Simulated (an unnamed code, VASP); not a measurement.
HfZr3S8: VASP beside the unnamed code

```
CELL_PARAMETERS angstrom
3.68057 0.00000 0.00000
-1.84029 3.18747 0.00000
0.00000 0.00000 26.80625
ATOMIC_POSITIONS crystal
Zr 0.00000 0.00000 0.00000
Zr 0.00000 0.00000 0.24974
Zr 0.00000 0.00000 0.75026
Hf 0.00000 0.00000 0.50000
S 0.66667 0.33333 0.19569
S 0.66667 0.33333 0.44658
S 0.66667 0.33333 0.69620
S 0.66667 0.33333 0.94594
S 0.33333 0.66667 0.05406
S 0.33333 0.66667 0.30380
S 0.33333 0.66667 0.55342
S 0.33333 0.66667 0.80431
```

Alike in both runs: functional PBE; k mesh 6 × 6 × 1; occupations gaussian, width 0.1 eV; no spin polarisation.

The unnamed code relaxed the structure, and its values are those at the end. VASP's run is a single point on that final structure, the one shown.

```csv
,VASP,unnamed code
version,VASP 6.6.1,unnamed code
potentials or method,"VASP PAW PBE potentials, release 64 (Zr_sv, Hf_pv, S)","scalar-relativistic, plane waves, PAW"
plane-wave cutoff (eV),520,420
valence electrons in the cell,94,110
```

The unnamed code gave:

```
gap on the k mesh at the Fermi level (eV) : 1.13
least direct gap on the mesh (eV)         : 1.67
pressure (GPa)                            : 0.0
rms of the force components (eV/Å)        : 0.004
```

Task: Estimate VASP's values.

Result: gap on the k mesh at the Fermi level (eV): 1.13; least direct gap on the mesh (eV): 1.68; pressure (GPa): -0.1; rms of the force components (eV/Å): 0.015.

With one functional, cell and mesh, what is left measures potentials, basis and numerics. VASP's potentials hold 94 valence electrons a cell and the unnamed code's 110, so a difference there can come from the potentials and not from the codes.

Spin-orbit coupling is off throughout.

How long it took:

- unnamed code: 97 s of wall time on 1 thread of an Intel Xeon Platinum 8259CL (Skylake/Cascade Lake), started by `dft run input.yaml --threads 1 --pin off --max-ram 2560MiB --backend cpu --events-out ev --progress --plain --runs-dir out`.

Each run was timed once on a host shared with other jobs, which can slow it. The unnamed code's time covers its whole relaxation, of 9 steps. The unnamed code was a development build.
